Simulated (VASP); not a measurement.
# Pd (Fm-3m) in VASP: notebook

The runs below take Pd through relaxation of cell and atoms, single point, with PBE.

Program: VASP 6.6.1. These are calculated values, not measurements. Logs are shortened: lines on timing, memory, paths and dates and some standing lists are left out, and cuts for length are marked.

**1. The cell of the first run**

The structure is cubic, space group Fm-3m (No. 225). Conventional cell: a = 3.893 Å, b = 3.893 Å, c = 3.893 Å, α = 90.00°, β = 90.00°, γ = 90.00°. Pd (site symmetry m-3m) has 12 Pd at 2.75 Å within 3.6 Å.

**2. Relaxation of cell and atoms, PBE**

INCAR reads:

```
SYSTEM = Pd
ALGO = Normal
EDIFF = 1E-7
EDIFFG = -0.002
ENCUT = 500
GGA = PE
GGA_COMPAT = .False.
IBRION = 2
ISIF = 3
ISMEAR = 0
LASPH = .True.
LCHARG = .False.
LREAL = .False.
LWAVE = .False.
NELM = 120
NELMIN = 4
NSW = 100
PREC = Accurate
SIGMA = 0.1
```

KPOINTS reads:

```
k-points
0
Gamma
  18 18 18
  0 0 0
```

POSCAR reads:

```
Pd
1.0
    0.0000000000      1.9465000000      1.9465000000
    1.9465000000      0.0000000000      1.9465000000
    1.9465000000      1.9465000000      0.0000000000
Pd
1
Direct
    0.0000000000      0.0000000000      0.0000000000
```

Potentials or basis: VASP PAW PBE potentials, release 64 (Pd).

On the command line:

```sh
cat potpaw_PBE.64/Pd/POTCAR > POTCAR
mpirun -np 1 vasp_std > vasp.out
```

OUTCAR:

```text
SYSTEM = Pd
   EDIFF = 1E-7
   EDIFFG = -0.002
   ENCUT = 500
   GGA = PE
   IBRION = 2
   ISIF = 3
   ISMEAR = 0
   LASPH = .True.
   LREAL = .False.
   NELM = 120
   NELMIN = 4
   NSW = 100
   PREC = Accurate

 ion  position               nearest neighbor table
   1  0.000  0.000  0.000-

  LATTYP: Found a face centered cubic cell.
 ALAT       =     3.8930000000

  Lattice vectors:

 A1 = (   0.0000000000,   1.9465000000,   1.9465000000)
 A2 = (   1.9465000000,   0.0000000000,   1.9465000000)
 A3 = (   1.9465000000,   1.9465000000,   0.0000000000)

Analysis of symmetry for initial positions (statically):
=====================================================================
 Subroutine PRICEL returns:
 Original cell was already a primitive cell.

 Routine SETGRP: Setting up the symmetry group for a
 face centered cubic supercell.

 Subroutine GETGRP returns: Found 48 space group operations
 (whereof 48 operations were pure point group operations)
 out of a pool of 48 trial point group operations.

The static configuration has the point symmetry O_h .

Analysis of symmetry for dynamics (positions and initial velocities):
=====================================================================
 Subroutine PRICEL returns:
 Original cell was already a primitive cell.

 Routine SETGRP: Setting up the symmetry group for a
 face centered cubic supercell.

 Subroutine GETGRP returns: Found 48 space group operations
 (whereof 48 operations were pure point group operations)
 out of a pool of 48 trial point group operations.

The dynamic configuration has the point symmetry O_h .

 Subroutine INISYM returns: Found 48 space group operations
 (whereof 48 operations are pure point group operations),
 and found     1 'primitive' translations

----------------------------------------------------------------------------------------

                                     Primitive cell

  volume of cell :      14.7500

  direct lattice vectors                    reciprocal lattice vectors
     0.000000000  1.946500000  1.946500000    -0.256871307  0.256871307  0.256871307
     1.946500000  0.000000000  1.946500000     0.256871307 -0.256871307  0.256871307
     1.946500000  1.946500000  0.000000000     0.256871307  0.256871307 -0.256871307

  length of vectors
     2.752766699  2.752766699  2.752766699     0.444914156  0.444914156  0.444914156

  position of ions in fractional coordinates (direct lattice)
     0.000000000  0.000000000  0.000000000

  ion indices of the primitive-cell ions
   primitive index   ion index
                 1           1

----------------------------------------------------------------------------------------

 KPOINTS: k-points

Automatic generation of k-mesh.
 Grid dimensions read from file:
 generate k-points for:   18   18   18

 Generating k-lattice:

  Cartesian coordinates                     Fractional coordinates (reciprocal lattice)
    -0.014270628  0.014270628  0.014270628     0.055555556  0.000000000  0.000000000
     0.014270628 -0.014270628  0.014270628     0.000000000  0.055555556  0.000000000
     0.014270628  0.014270628 -0.014270628     0.000000000  0.000000000  0.055555556

  Length of vectors
     0.024717453  0.024717453  0.024717453

  Shift w.r.t. Gamma in fractional coordinates (k-lattice)
     0.000000000  0.000000000  0.000000000

 Subroutine IBZKPT returns following result:
 ===========================================

 Found    195 irreducible k-points:

 Following reciprocal coordinates:
            Coordinates               Weight
  0.000000  0.000000  0.000000      1.000000
  0.055556  0.000000  0.000000      8.000000
  0.111111  0.000000  0.000000      8.000000
  0.166667  0.000000  0.000000      8.000000
  0.222222  0.000000  0.000000      8.000000
  0.277778  0.000000  0.000000      8.000000
[... 16 lines left out ...]
 -0.277778  0.055556  0.000000     24.000000
 -0.222222  0.055556  0.000000     24.000000
 [... further k-points ...]
   k-points           NKPTS =    195   k-points in BZ     NKDIM =    195   number of bands    NBANDS=      9
   number of dos      NEDOS =    301   number of ions     NIONS =      1
   total plane-waves  NPLWV =   8000
   dimension x,y,z NGX =    20 NGY =   20 NGZ =   20
   dimension x,y,z NGXF=    40 NGYF=   40 NGZF=   40
   ions per type =               1
   NGX,Y,Z   is equivalent  to a cutoff of  12.08, 12.08, 12.08 a.u.
   NGXF,Y,Z  is equivalent  to a cutoff of  24.16, 24.16, 24.16 a.u.
 SYSTEM =  Pd
   PREC   = accura    normal or accurate (medium, high low for compatibility)
   ISTART =      0    job   : 0-new  1-cont  2-samecut
   ICHARG =      2    charge: 1-file 2-atom 10-const
   ISPIN  =      1    spin polarized calculation?
   LNONCOLLINEAR =      F non collinear calculations
   LSORBIT =      F    spin-orbit coupling
   LASPH  =      T    aspherical Exc in radial PAW
   ENCUT  =  500.0 eV  36.75 Ry    6.06 a.u.   5.02  5.02  5.02*2*pi/ulx,y,z
   NELM   =    120;   NELMIN=  4; NELMDL= -5     # of ELM steps
   EDIFF  = 0.1E-06   stopping-criterion for ELM
   LREAL  =      F    real-space projection
   EDIFFG = -.2E-02   stopping-criterion for IOM
   NSW    =    100    number of steps for IOM
   IBRION =      2    ionic relax: 0-MD 1-quasi-New 2-CG
   NFREE  =      1    steps in history (QN), initial steepest desc. (CG)
   ISIF   =      3    stress and relaxation
   ISYM   =      2    0-nonsym 1-usesym 2-fastsym
   POTIM  = 0.5000    time-step for ionic-motion
   TEBEG  =    0.0;   TEEND  =   0.0 temperature during run
   PSTRESS=    0.0 pullay stress
   NELECT =      10.0000    total number of electrons
   NUPDOWN=      -1.0000    fix difference up-down
   EMIN   =  10.00;   EMAX   =-10.00  energy-range for DOS
   EFERMI =   0.00;   METHOD = LEGACY
   ISMEAR =     0;   SIGMA  =   0.10  broadening in eV -4-tet -1-fermi 0-gaus
   EFERMI_NEDOS =   21; number of points for ismear=-14 and -15
   IALGO  =     38    algorithm
   IMIX   =      4    mixing-type and parameters
     AMIX     =   0.40;   BMIX     =  1.00
     AMIX_MAG =   1.60;   BMIX_MAG =  1.00
  volume/ion in A,a.u.               =      14.75        99.54
  Fermi-wavevector in a.u.,A,eV,Ry     =   1.438171  2.717748 28.141404  2.068335
  Thomas-Fermi vector in A             =   2.557167
   LORBIT       =      0    0 simple, 1 ext, 2 COOP (PROOUT), +10 PAW based schemes
   GGA     = PE    functional components
   LHFCALC =     F    Hartree Fock is set to
   AEXX    =    0.0000 exact exchange contribution
   IVDW    =     0    specifies the selected vdW correction
   LEPSILON=     F    determine dielectric tensor
   LRPA    =     F    only Hartree local field effects (RPA)
 conjugate gradient relaxation of ions
 non-spin polarized calculation
 Gauss-broadening in eV      SIGMA  =   0.10
  energy-cutoff  :      500.00
  volume of cell :       14.75
 maximum number of plane-waves:       388
   NGX =  9   NGY =  9   NGZ =  9

--------------------------------------- Ionic step        1  -------------------------------------------

 number of electron      10.0000000 magnetization

 number of electron       9.9999999 magnetization

 Free energy of the ion-electron system (eV)
  ---------------------------------------------------
  ext. energy  EPLUGINS =         0.00000000
  ---------------------------------------------------
  free energy    TOTEN  =        -5.21476408 eV

  energy without entropy =       -5.20310230  energy(sigma->0) =       -5.20893319

------------------------ aborting loop because EDIFF is reached ----------------------------------------

  FORCE on cell =-STRESS in cart. coord.  units (eV):
  Direction    XX          YY          ZZ          XY          YZ          ZX
  --------------------------------------------------------------------------------------
  -------------------------------------------------------------------------------------
  Total        0.6212707      0.6212707      0.6212707      0.0000000      0.0000000      0.0000000
  in kB       67.4835957     67.4835957     67.4835957      0.0000000      0.0000000      0.0000000
  external PRESSURE =      67.4835957 kB  Pullay stress =       0.0000000 kB
[... 86 lines left out ...]
  FREE ENERGIE OF THE ION-ELECTRON SYSTEM (eV)
  ---------------------------------------------------
  free  energy   TOTEN  =        -5.2257890062 eV

  energy  without entropy=       -5.2135723247  energy(sigma->0) =       -5.21968067

[... ionic steps 4 to 14 ...]

--------------------------------------- Ionic step       15  -------------------------------------------

 number of electron       9.9999995 magnetization

------------------------ aborting loop because EDIFF is reached ----------------------------------------

  FORCE on cell =-STRESS in cart. coord.  units (eV):
  Direction    XX          YY          ZZ          XY          YZ          ZX
  --------------------------------------------------------------------------------------
  -------------------------------------------------------------------------------------
  Total        0.0037464      0.0037464      0.0037464     -0.0000000      0.0000000      0.0000000
  in kB        0.3924912      0.3924912      0.3924912     -0.0000000      0.0000000      0.0000000
  external PRESSURE =       0.3924912 kB  Pullay stress =       0.0000000 kB
[... 55 lines left out ...]
  energy  without entropy=       -5.2135821673  energy(sigma->0) =       -5.21968639

--------------------------------------- Ionic step       17  -------------------------------------------

 number of electron       9.9999995 magnetization

 Free energy of the ion-electron system (eV)
  ---------------------------------------------------
  ext. energy  EPLUGINS =         0.00000000
  ---------------------------------------------------
  free energy    TOTEN  =        -5.22579061 eV

  energy without entropy =       -5.21357958  energy(sigma->0) =       -5.21968509

 E-fermi :   9.1746     XC(G=0): -12.9588

 val. band max:        9.1732448559   @ k =  -0.4444   0.3889   0.1111
 cond. band min:       9.1806378106   @ k =  -0.3889   0.3889   0.0556
 fundamental gap:      0.0073929546
 Fermi energy:         9.1745786716

 k-point     1 :       0.0000    0.0000    0.0000
  band No.  band energies     occupation
      1       2.3192      2.00000
      2       6.5015      2.00000
      3       6.5015      2.00000
      4       6.5015      2.00000
      5       8.0188      2.00000
      6       8.0188      2.00000
      7      26.3488      0.00000
      8      30.9196      0.00000
      9      30.9196      0.00000
[... 265 lines left out ...]
 k-point    24 :      -0.2222    0.0556    0.0000
  band No.  band energies     occupation
      1       3.9919      2.00000
      2       6.2960      2.00000
      3       6.8104      2.00000
      4       6.8417      2.00000
      5       7.9103      2.00000
      6       8.4050      2.00000
      7      23.8058      0.00000
      8      27.2897      0.00000
      9      30.9523      0.00000

 [... further k-points ...]
[... 5 lines left out ...]
  --------------------------------------------------------------------------------------
  -------------------------------------------------------------------------------------
  Total       -0.0004272     -0.0004272     -0.0004272      0.0000000      0.0000000     -0.0000000
  in kB       -0.0447488     -0.0447488     -0.0447488      0.0000000      0.0000000     -0.0000000
  external PRESSURE =      -0.0447488 kB  Pullay stress =       0.0000000 kB
[... 16 lines left out ...]
  FREE ENERGIE OF THE ION-ELECTRON SYSTEM (eV)
  ---------------------------------------------------
  free  energy   TOTEN  =        -5.2257906102 eV

  energy  without entropy=       -5.2135795752  energy(sigma->0) =       -5.21968509

 reached required accuracy - stopping structural energy minimisation
```

Wall time 2 min (1 thread of Intel Xeon 8481C, shared host); peak memory 0.16 GiB.

What came out:

- Free energy: -5.2258 eV
- Relaxed volume: 15.30 Å³/atom
- Relaxed cell: a = 2.786 Å, b = 2.786 Å, c = 2.786 Å, α = 60.00°, β = 60.00°, γ = 60.00°
- Space group after relaxing (to 0.1 Å): Fm-3m (No. 225)
- Energy gained by relaxing: 11.0 meV/atom
- Ionic steps: 17
- Pressure after relaxing: 0.0 GPa
- Band gap on the k mesh: zero (bands 5 and 6 overlap by 1.49 eV)

The path:
| step | energy change (eV) | largest force (eV/Å) | pressure (GPa) | volume (Å³) |
| --- | --- | --- | --- | --- |
| 1 | 0.0000 | 0.0000 | 6.75 | 14.75 |
| 2 | 0.0096 | 0.0000 | -7.59 | 16.12 |
| 3 | -0.0110 | 0.0000 | -0.07 | 15.30 |
| 4 | -0.0110 | 0.0000 | 0.06 | 15.29 |
| 5 | -0.0110 | 0.0000 | 0.06 | 15.29 |
| 6 | -0.0110 | 0.0000 | 0.05 | 15.29 |
| 7 | -0.0110 | 0.0000 | 0.05 | 15.29 |
| 8 | -0.0110 | 0.0000 | 0.05 | 15.29 |
| 9 | -0.0110 | 0.0000 | 0.05 | 15.29 |
| 10 | -0.0110 | 0.0000 | 0.05 | 15.29 |
| 11 | -0.0110 | 0.0000 | 0.05 | 15.29 |
| 12 | -0.0110 | 0.0000 | 0.05 | 15.29 |
| 13 | -0.0110 | 0.0000 | 0.05 | 15.29 |
| 14 | -0.0110 | 0.0000 | 0.05 | 15.29 |
| 15 | -0.0110 | 0.0000 | 0.04 | 15.29 |
| 16 | -0.0110 | 0.0000 | 0.02 | 15.29 |
| 17 | -0.0110 | 0.0000 | 0.00 | 15.30 |

Final structure:
```xyz
1
Lattice="0.0000 1.9703 1.9703 1.9703 0.0000 1.9703 1.9703 1.9703 0.0000" Properties=species:S:1:pos:R:3 pbc="T T T"
Pd    0.0000    1.9703    1.9703
```

Levels at points of the mesh, in eV from the Fermi level:
| k point | band 1 | band 2 | band 3 | band 4 | band 5 | band 6 | band 7 | band 8 | band 9 |
| --- | --- | --- | --- | --- | --- | --- | --- | --- | --- |
| (0.00, 0.00, 0.00) | -6.86 | -2.67 | -2.67 | -2.67 | -1.16 | -1.16 | 17.17 | 21.75 | 21.75 |
| (0.50, 0.00, 0.00) | -5.01 | -2.71 | -2.71 | -0.02 | -0.02 | 1.10 | 7.04 | 16.52 | 20.75 |
| (0.50, 0.50, 0.00) | -5.08 | -4.81 | -0.05 | 0.27 | 0.27 | 3.36 | 10.40 | 13.02 | 13.02 |

(Continued in part 2 of 2.)
